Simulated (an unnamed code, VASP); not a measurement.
CsBr in VASP and in the unnamed code

The input INCAR:

```
SYSTEM = CsBr
PREC     = Accurate       ! precision mode
ENCUT    = 500            ! plane-wave cutoff, eV
EDIFF    = 1E-6           ! SCF threshold, eV
ISMEAR   = -1             ! smearing method
SIGMA    = 0.02           ! smearing width, eV
LREAL    = .FALSE.        ! projectors in reciprocal space
LASPH    = .TRUE.         ! aspherical terms in the spheres
NELM     = 120            ! most SCF steps
ALGO     = Normal         ! electronic algorithm
ISIF     = 2              ! what is computed and relaxed
LWAVE    = .FALSE.        ! write WAVECAR
LCHARG   = .FALSE.        ! write CHGCAR
GGA      = PE             ! functional
NBANDS   = 15             ! bands
GGA_COMPAT= .FALSE.
```

Contents of KPOINTS:

```
Automatic mesh
0
G
  6 6 6
  0 0 0
```

File POSCAR:

```
CsBr
1.0
    0.0000000000      3.5106831150      3.6929397498
    3.5106831150      0.0000000000      3.6929397498
    3.5106831150      3.5106831150      0.0000000000
Cs Br
1 1
Direct
    0.0000000000      0.0000000000      0.0000000000
    0.5000000000      0.5000000000      0.5000000000
```

Input for the unnamed code:

```yaml
crystal:
  lattice:
    - [0.0, 3.510683115, 3.6929397498]
    - [3.510683115, 0.0, 3.6929397498]
    - [3.510683115, 3.510683115, 0.0]
  atoms:
    - { symbol: Cs, position: [0.0, 0.0, 0.0] }
    - { symbol: Br, position: [0.5, 0.5, 0.5] }
kpoints:
  mp_grid: { grid: [6, 6, 6] }
  band_path:
    path:
      - [0.0, 0.0, 0.0]
      - [0.5, 0.0, 0.5]
      - [0.625, 0.25, 0.625]
      - [0.375, 0.375, 0.75]
      - [0.5, 0.5, 0.5]
      - [0.5, 0.25, 0.75]
      - [0.0, 0.5, 0.5]
    npoints: 1
hamiltonian:
  xc: pbe
scf:
  occupations: { method: fermi_dirac, width: 0.02 }
  n_extra_bands: 4
output:
  forces: true
  stress: true
  eigenvalues: true
```

Change from the starting cell: epitaxial_xy strain -4.0%.

Alike in both runs: task single point; functional PBE; k mesh 6 × 6 × 6; occupations fermi-dirac, width 0.02 eV; no spin polarisation.

|  | VASP | unnamed code |
| --- | --- | --- |
| version | VASP 6.6.1 | unnamed code |
| potentials or method | VASP PAW PBE potentials, release 64 (Cs_sv, Br) | plane waves, PAW |
| plane-wave cutoff (eV) | 500 | 420 |
| valence electrons in the cell | 16 | 16 |

The unnamed code gave:

```
gap on the k mesh at the Fermi level (eV)                     : 4.48
pressure (GPa)                                                : 1.5
traceless stress, the component that is largest in VASP (GPa) : -1.06
```

Problem. Estimate VASP's values.

Solution. gap on the k mesh at the Fermi level (eV): 4.47; pressure (GPa): 1.5; traceless stress, the component that is largest in VASP (GPa): -1.09.

Spin-orbit coupling is off throughout.

Time and hardware:

|  | VASP | unnamed code |
| --- | --- | --- |
| wall time | not given | 3.4 s |
| run on | 1 core | 2 threads |
| processor | Intel Xeon 8259CL | not recorded |
| launch command | `mpirun -np 1 vasp_std > vasp.out` | `dft run input.yaml --threads 2 --pin off --max-ram 2211MiB --backend cpu --events-out ev --progress --plain --runs-dir out` |

Each run was timed once on a shared host, so it is rough. A time includes anything else that the run computed. The unnamed code was a development build. These times show the scale of the cost.
